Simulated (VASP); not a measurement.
MoW4, 5 atoms in the cell. Symmetry: I4/m, No. 87, tetragonal system. Conventional cell: a = 5.990 Å, b = 5.990 Å, c = 4.578 Å, α = 90.00°, β = 90.00°, γ = 90.00°. Mo (site symmetry 4/m) has 12 W at 2.67 to 2.98 Å within 3.5 Å. Within 3.5 Å of W (site symmetry m) lie 3 Mo at 2.67 to 2.98 Å and 9 W at 2.68 to 2.97 Å. 

- Program: VASP 6.6.1
- Task: single point
- Functional: PBE
- Potentials or basis: VASP PAW PBE potentials, release 64 (Mo_sv, W_sv)
- Cutoff: 500 eV
- k mesh: 12 × 12 × 12
- Occupations: gaussian, width 0.1 eV
- Spin: no spin polarisation
- Dipole correction: no
- Further INCAR settings: ALGO = Normal; EDIFF = 1e-06; NBANDS = 43

Potentials or basis: VASP PAW PBE potentials, release 64 (Mo_sv, W_sv).

The run is started by

```bash
$ cat potpaw_PBE.64/Mo_sv/POTCAR potpaw_PBE.64/W_sv/POTCAR > POTCAR
$ mpirun -np 1 vasp_std > vasp.out
```

Hardware: 1 thread of Intel Xeon 8259CL, on a shared host.

Task: Estimate the wall time of this run.

Result: Wall time 11 min on 1 thread of Intel Xeon 8259CL (shared host), peak memory 0.68 GiB. Counts: scf iterations 14, k points 242.
